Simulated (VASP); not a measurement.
# Si63N (a cell with a defect) in VASP: single point with PBEsol

Aim: the single point of Si63N (a cell with a defect) with PBEsol.

Everything below comes from runs of VASP 6.6.1. Logs are shortened: lines on timing, memory, paths and dates and some standing lists are left out, and cuts for length are marked.

### Step 1. The cell of the first run

The cell holds a defect, 64 atoms: a = 10.866 Å, b = 10.866 Å, c = 10.866 Å, α = 90.00°, β = 90.00°, γ = 90.00°.

### Step 2. Single point, PBEsol

INCAR reads:

```
SYSTEM = Si63N
PREC = Accurate
ENCUT = 520
EDIFF = 1E-6
ISMEAR = -1
SIGMA = 0.05
LREAL = Auto
LASPH = .TRUE.
NELM = 80
ALGO = Normal
ISIF = 2
LWAVE = .FALSE.
LCHARG = .FALSE.
GGA = PS
NELECT = 256.0
ISYM = 0
NBANDS = 166
```

KPOINTS reads:

```
Automatic mesh
0
Gamma
  1 1 1
  0.25 0.25 0.25
```

POSCAR reads:

```
Si63N
1.0
   10.8655790000      0.0000000000      0.0000000000
    0.0000000000     10.8655790000      0.0000000000
    0.0000000000      0.0000000000     10.8655790000
Si N
63 1
Direct
    0.9995320000      0.0001140000      0.9998540000
    0.9998700000      0.0004630000      0.4996880000
    0.9998420000      0.4999200000      0.0001870000
    0.0000530000      0.5002440000      0.5000200000
    0.4992920000      0.0004520000      0.0001640000
    0.4996470000      0.0006270000      0.5000260000
    0.4996550000      0.5002600000      0.0003710000
    0.1243760000      0.1249740000      0.1246910000
    0.1282120000      0.1287440000      0.6254250000
    0.1281770000      0.6256550000      0.1284870000
    0.1246270000      0.6258080000      0.6255640000
    0.6250550000      0.1287230000      0.1285090000
    0.6252000000      0.1252130000      0.6255510000
    0.6252030000      0.6258370000      0.1249300000
    0.6073150000      0.6078840000      0.6076920000
    0.2492730000      0.2498710000      0.9989200000
    0.2554830000      0.2560540000      0.4981580000
    0.2497510000      0.7503090000      0.0003860000
    0.2560810000      0.7441490000      0.5020790000
    0.7497000000      0.2503180000      0.0003980000
    0.7435430000      0.2566740000      0.5020820000
    0.7497040000      0.7503280000      0.9995020000
    0.7433230000      0.7439060000      0.4978440000
    0.3742750000      0.3748320000      0.1244690000
    0.3922840000      0.3928920000      0.6075360000
    0.3748330000      0.8719140000      0.1283010000
    0.3748260000      0.8759800000      0.6252910000
    0.8713040000      0.3754370000      0.1283090000
    0.8754610000      0.3753440000      0.6252900000
    0.8750750000      0.8756160000      0.1249820000
    0.8721120000      0.8726970000      0.6250500000
    0.2492860000      0.9992300000      0.2496110000
    0.2497560000      0.0005650000      0.7500350000
    0.2554270000      0.4983140000      0.2557310000
    0.2561180000      0.5023470000      0.7438690000
    0.7497290000      0.0005950000      0.2500620000
    0.7497150000      0.9998000000      0.7500610000
    0.7435240000      0.5024120000      0.2564480000
    0.7433370000      0.4980340000      0.7436530000
    0.3742610000      0.1247690000      0.3746340000
    0.3748180000      0.1285460000      0.8716060000
    0.3921350000      0.6078420000      0.3925170000
    0.3747920000      0.6255430000      0.8757710000
    0.8713200000      0.1285350000      0.3751600000
    0.8750510000      0.1252510000      0.8754020000
    0.8754610000      0.6255490000      0.3751540000
    0.8720810000      0.6252720000      0.8724150000
    0.9986530000      0.2498980000      0.2496440000
    0.0000700000      0.2503060000      0.7500780000
    0.0000650000      0.7502990000      0.2500780000
    0.9992080000      0.7503060000      0.7500660000
    0.4977440000      0.2559970000      0.2557550000
    0.5017470000      0.2567250000      0.7438580000
    0.5017680000      0.7441470000      0.2564450000
    0.4975170000      0.7438950000      0.7436760000
    0.1242020000      0.3748690000      0.3746490000
    0.1279610000      0.3754560000      0.8716410000
    0.1279500000      0.8719430000      0.3751600000
    0.1246820000      0.8756380000      0.8754010000
    0.6072500000      0.3927680000      0.3925090000
    0.6249410000      0.3753760000      0.8757820000
    0.6249490000      0.8760310000      0.3751620000
    0.6246620000      0.8727250000      0.8724360000
    0.4995970000      0.5001820000      0.4999690000
```

Potentials or basis: VASP PAW PBE potentials, release 64 (Si, N).

Run with:

```
> cat potpaw_PBE.64/Si/POTCAR potpaw_PBE.64/N/POTCAR > POTCAR
> mpirun -np 1 vasp_std > vasp.out
```

OUTCAR:

```text
SYSTEM = Si63N
   PREC = Accurate
   ENCUT = 520
   EDIFF = 1E-6
   ISMEAR = -1
   LREAL = Auto
   LASPH = .TRUE.
   NELM = 80
   ISIF = 2
   GGA = PS
   NELECT = 256.0
   ISYM = 0

 ion  position               nearest neighbor table
   1  1.000  0.000  1.000-  45 2.35  59 2.35  30 2.35   8 2.35
   2  1.000  0.000  0.500-  31 2.39  58 2.39  44 2.39   9 2.40
   3  1.000  0.500  0.000-  47 2.39  57 2.39  28 2.39  10 2.40
   4  0.000  0.500  0.500-  29 2.35  46 2.35  56 2.35  11 2.36
   5  0.499  0.000  0.000-  63 2.39  41 2.39  26 2.39  12 2.40
   6  0.500  0.001  0.500-  27 2.35  62 2.35  40 2.35  13 2.36
[... 56 lines left out ...]
  63  0.625  0.873  0.872-  37 2.35  22 2.35   5 2.39  55 2.41
  64  0.500  0.500  0.500-  25 2.02  60 2.02  42 2.02  15 2.03

IMPORTANT INFORMATION: All symmetrisations will be switched off!
NOSYMM: (Re-)initialisation of all symmetry stuff for point group C_1.

----------------------------------------------------------------------------------------

                                     Primitive cell

  volume of cell :    1282.7990

  direct lattice vectors                    reciprocal lattice vectors
    10.865579000  0.000000000  0.000000000     0.092033752  0.000000000  0.000000000
     0.000000000 10.865579000  0.000000000     0.000000000  0.092033752  0.000000000
     0.000000000  0.000000000 10.865579000     0.000000000  0.000000000  0.092033752

  length of vectors
    10.865579000 10.865579000 10.865579000     0.092033752  0.092033752  0.092033752

  position of ions in fractional coordinates (direct lattice)
     0.999532000  0.000114000  0.999854000
     0.999870000  0.000463000  0.499688000
     0.999842000  0.499920000  0.000187000
     0.000053000  0.500244000  0.500020000
     0.499292000  0.000452000  0.000164000
     0.499647000  0.000627000  0.500026000
[... 56 lines left out ...]
     0.624662000  0.872725000  0.872436000
     0.499597000  0.500182000  0.499969000

  ion indices of the primitive-cell ions
   primitive index   ion index
                 1           1
                 2           2
                 3           3
                 4           4
                 5           5
                 6           6
[... 56 lines left out ...]
                63          63
                64          64

----------------------------------------------------------------------------------------

 KPOINTS: Automatic mesh

Automatic generation of k-mesh.
 Grid dimensions read from file:
 generate k-points for:    1    1    1

 Generating k-lattice:

  Cartesian coordinates                     Fractional coordinates (reciprocal lattice)
     0.092033752  0.000000000  0.000000000     1.000000000  0.000000000  0.000000000
     0.000000000  0.092033752  0.000000000     0.000000000  1.000000000  0.000000000
     0.000000000  0.000000000  0.092033752     0.000000000  0.000000000  1.000000000

  Length of vectors
     0.092033752  0.092033752  0.092033752

  Shift w.r.t. Gamma in fractional coordinates (k-lattice)
     0.250000000  0.250000000  0.250000000

 Subroutine IBZKPT returns following result:
 ===========================================

 Found      4 irreducible k-points:

 Following reciprocal coordinates:
            Coordinates               Weight
  0.250000  0.250000  0.250000      2.000000
 -0.250000  0.250000  0.250000      2.000000
 -0.250000 -0.250000  0.250000      2.000000
  0.250000 -0.250000  0.250000      2.000000
   k-points           NKPTS =      4   k-points in BZ     NKDIM =      4   number of bands    NBANDS=    166
   number of dos      NEDOS =    301   number of ions     NIONS =     64
   total plane-waves  NPLWV = 592704
   dimension x,y,z NGX =    84 NGY =   84 NGZ =   84
   dimension x,y,z NGXF=   168 NGYF=  168 NGZF=  168
   ions per type =              63   1
   NGX,Y,Z   is equivalent  to a cutoff of  12.85, 12.85, 12.85 a.u.
   NGXF,Y,Z  is equivalent  to a cutoff of  25.70, 25.70, 25.70 a.u.
 SYSTEM =  Si63N
   PREC   = accura    normal or accurate (medium, high low for compatibility)
   ISTART =      0    job   : 0-new  1-cont  2-samecut
   ICHARG =      2    charge: 1-file 2-atom 10-const
   ISPIN  =      1    spin polarized calculation?
   LNONCOLLINEAR =      F non collinear calculations
   LSORBIT =      F    spin-orbit coupling
   LASPH  =      T    aspherical Exc in radial PAW
   ENCUT  =  520.0 eV  38.22 Ry    6.18 a.u.  20.20 20.20 20.20*2*pi/ulx,y,z
   NELM   =     80;   NELMIN=  2; NELMDL= -5     # of ELM steps
   EDIFF  = 0.1E-05   stopping-criterion for ELM
   LREAL  =      T    real-space projection
   EDIFFG = 0.1E-04   stopping-criterion for IOM
   NSW    =      0    number of steps for IOM
   IBRION =     -1    ionic relax: 0-MD 1-quasi-New 2-CG
   NFREE  =      0    steps in history (QN), initial steepest desc. (CG)
   ISIF   =      2    stress and relaxation
   ISYM   =      0    0-nonsym 1-usesym 2-fastsym
   POTIM  = 0.5000    time-step for ionic-motion
   TEBEG  =    0.0;   TEEND  =   0.0 temperature during run
   PSTRESS=    0.0 pullay stress
   NELECT =     256.0000    total number of electrons
   NUPDOWN=      -1.0000    fix difference up-down
   EMIN   =  10.00;   EMAX   =-10.00  energy-range for DOS
   EFERMI =   0.00;   METHOD = LEGACY
   ISMEAR =    -1;   SIGMA  =   0.05  broadening in eV -4-tet -1-fermi 0-gaus
   EFERMI_NEDOS =   21; number of points for ismear=-14 and -15
   IALGO  =     38    algorithm
   IMIX   =      4    mixing-type and parameters
     AMIX     =   0.40;   BMIX     =  1.00
     AMIX_MAG =   1.60;   BMIX_MAG =  1.00
  volume/ion in A,a.u.               =      20.04       135.26
  Fermi-wavevector in a.u.,A,eV,Ry     =   0.956684  1.807871 12.452660  0.915245
  Thomas-Fermi vector in A             =   2.085634
   LORBIT       =      0    0 simple, 1 ext, 2 COOP (PROOUT), +10 PAW based schemes
   GGA     = PS    functional components
   LHFCALC =     F    Hartree Fock is set to
   AEXX    =    0.0000 exact exchange contribution
   IVDW    =     0    specifies the selected vdW correction
   LEPSILON=     F    determine dielectric tensor
   LRPA    =     F    only Hartree local field effects (RPA)
 non-spin polarized calculation
  energy-cutoff  :      520.00
  volume of cell :     1282.80
 maximum number of plane-waves:     34484
 NGX is ok and might be reduce to    84

 number of electron     255.9999979 magnetization

 Free energy of the ion-electron system (eV)
  ---------------------------------------------------
  ext. energy  EPLUGINS =         0.00000000
  ---------------------------------------------------
  free energy    TOTEN  =      -375.24510315 eV

  energy without entropy =     -375.23781632  energy(sigma->0) =     -375.24145974

 E-fermi :   5.7018     XC(G=0):  -9.5193

 val. band max:        5.4214449402   @ k =  -0.2500  -0.2500   0.2500
 cond. band min:       5.9598626170   @ k =   0.2500   0.2500   0.2500
 fundamental gap:      0.5384176768
 Fermi energy:         5.7017625724

 k-point     1 :       0.2500    0.2500    0.2500
  band No.  band energies     occupation
      1     -10.8107      2.00000
      2      -5.9334      2.00000
      3      -5.4607      2.00000
      4      -5.4607      2.00000
      5      -5.3331      2.00000
      6      -4.9454      2.00000
[... 132 lines left out ...]
    139       7.4522      0.00000
    140       7.5330      0.00000

 k-point     2 :      -0.2500    0.2500    0.2500
  band No.  band energies     occupation
      1     -10.8107      2.00000
      2      -5.9334      2.00000
      3      -5.4610      2.00000
      4      -5.4565      2.00000
      5      -5.3395      2.00000
      6      -4.9444      2.00000
[... 132 lines left out ...]
    139       7.4575      0.00000
    140       7.5271      0.00000

 k-point     3 :      -0.2500   -0.2500    0.2500
  band No.  band energies     occupation
      1     -10.8107      2.00000
      2      -5.9334      2.00000
      3      -5.4610      2.00000
      4      -5.4565      2.00000
      5      -5.3394      2.00000
      6      -4.9444      2.00000
[... 132 lines left out ...]
    139       7.4572      0.00000
    140       7.5275      0.00000

 k-point     4 :       0.2500   -0.2500    0.2500
  band No.  band energies     occupation
      1     -10.8107      2.00000
      2      -5.9334      2.00000
      3      -5.4610      2.00000
      4      -5.4565      2.00000
      5      -5.3395      2.00000
      6      -4.9444      2.00000
[... 132 lines left out ...]
    139       7.4575      0.00000
    140       7.5273      0.00000
 [bands above 140 left out]

------------------------ aborting loop because EDIFF is reached ----------------------------------------

  FORCE on cell =-STRESS in cart. coord.  units (eV):
  Direction    XX          YY          ZZ          XY          YZ          ZX
  --------------------------------------------------------------------------------------
  -------------------------------------------------------------------------------------
  Total      -23.3296286    -23.3306409    -23.3277085     -0.6351244     -0.6245976     -0.6293303
  in kB      -29.1380031    -29.1392675    -29.1356050     -0.7932513     -0.7801036     -0.7860145
  external PRESSURE =     -29.1376252 kB  Pullay stress =       0.0000000 kB

 VOLUME and BASIS-vectors are now :
 -----------------------------------------------------------------------------
  energy-cutoff  :      520.00
  volume of cell :     1282.80
      direct lattice vectors                 reciprocal lattice vectors
    10.865579000  0.000000000  0.000000000     0.092033752  0.000000000  0.000000000
     0.000000000 10.865579000  0.000000000     0.000000000  0.092033752  0.000000000
     0.000000000  0.000000000 10.865579000     0.000000000  0.000000000  0.092033752

 POSITION                                       TOTAL-FORCE (eV/Angst)
 -----------------------------------------------------------------------------------
     10.86049      0.00124     10.86399         0.021815      0.025551      0.024786
     10.86417      0.00503      5.42940         0.031425      0.035609      0.040804
     10.86386      5.43192      0.00203         0.029394      0.042371      0.037035
      0.00058      5.43544      5.43301         0.025442      0.032085      0.026041
      5.42510      0.00491      0.00178         0.041698      0.035074      0.036225
      5.42895      0.00681      5.43307         0.026371      0.028613      0.023976
[... 56 lines left out ...]
      6.78731      9.48266      9.47952        -0.019181     -0.070261     -0.068239
      5.42841      5.43477      5.43245         0.010601      0.009828      0.005292
 -----------------------------------------------------------------------------------
    total drift:                               -0.028844      0.027872      0.000910

  FREE ENERGIE OF THE ION-ELECTRON SYSTEM (eV)
  ---------------------------------------------------
  free  energy   TOTEN  =      -375.2451031528 eV

  energy  without entropy=     -375.2378163192  energy(sigma->0) =     -375.24145974
```

Wall time 34 min (1 thread of Intel Xeon 8481C, shared host); peak memory 1.4 GiB.

Results:

| Property | Result |
| --- | --- |
| Free energy | -375.2451 eV |
| Largest force | 0.102 eV/Å |

Forces in eV/Å, atoms in the order of the input:
```
Si   0.022  0.026  0.025
Si   0.031  0.036  0.041
Si   0.029  0.042  0.037
Si   0.025  0.032  0.026
Si   0.042  0.035  0.036
Si   0.026  0.029  0.024
Si   0.026  0.027  0.028
Si  -0.018 -0.020 -0.018
Si  -0.057 -0.056 -0.026
Si  -0.057 -0.027 -0.056
Si  -0.030 -0.030 -0.031
Si  -0.024 -0.057 -0.057
Si  -0.032 -0.030 -0.035
Si  -0.031 -0.032 -0.028
Si  -0.019 -0.021 -0.026
Si   0.036  0.034  0.046
Si   0.061  0.062 -0.022
Si   0.010  0.017  0.029
Si   0.011  0.022  0.017
Si   0.015  0.013  0.029
Si   0.023  0.010  0.016
Si   0.031  0.032  0.014
Si   0.059  0.058  0.059
Si  -0.023 -0.023 -0.029
Si  -0.023 -0.023 -0.034
Si  -0.017 -0.008 -0.016
Si  -0.029 -0.022 -0.022
Si  -0.007 -0.020 -0.015
Si  -0.027 -0.031 -0.024
Si  -0.026 -0.030 -0.028
Si  -0.068 -0.069 -0.023
Si   0.034  0.046  0.034
Si   0.010  0.032  0.017
Si   0.062 -0.019  0.062
Si   0.012  0.016  0.021
Si   0.014  0.031  0.012
Si   0.027  0.013  0.031
Si   0.024  0.011  0.009
Si   0.058  0.056  0.059
Si  -0.023 -0.030 -0.023
Si  -0.018 -0.016 -0.009
Si  -0.013 -0.039 -0.020
Si  -0.029 -0.020 -0.023
Si  -0.007 -0.016 -0.019
Si  -0.026 -0.030 -0.029
Si  -0.027 -0.024 -0.029
Si  -0.066 -0.022 -0.067
Si   0.045  0.033  0.033
Si   0.028  0.015  0.016
Si   0.027  0.020  0.012
Si   0.014  0.032  0.032
Si  -0.017  0.062  0.062
Si   0.018  0.009  0.022
Si   0.015  0.021  0.011
Si   0.055  0.058  0.058
Si  -0.029 -0.025 -0.024
Si  -0.017 -0.021 -0.008
Si  -0.017 -0.010 -0.017
Si  -0.030 -0.027 -0.026
Si  -0.037 -0.017 -0.021
Si  -0.019 -0.028 -0.024
Si  -0.020 -0.022 -0.029
Si  -0.019 -0.070 -0.068
N    0.011  0.010  0.005
```

Levels at points of the mesh, in eV from the Fermi level:
| k point | band 126 | band 127 | band 128 | band 129 | band 130 | band 131 |
| --- | --- | --- | --- | --- | --- | --- |
| (0.25, 0.25, 0.25) | -0.69 | -0.30 | -0.30 | 0.26 | 0.77 | 0.77 |

Caveat: the cell carries a net charge on a neutralising background, which shifts energy and pressure; the cell is charged against a uniform background, so pressure and absolute levels hang on convention; the PAW data sets were made with another functional, which shifts forces and pressure a little.
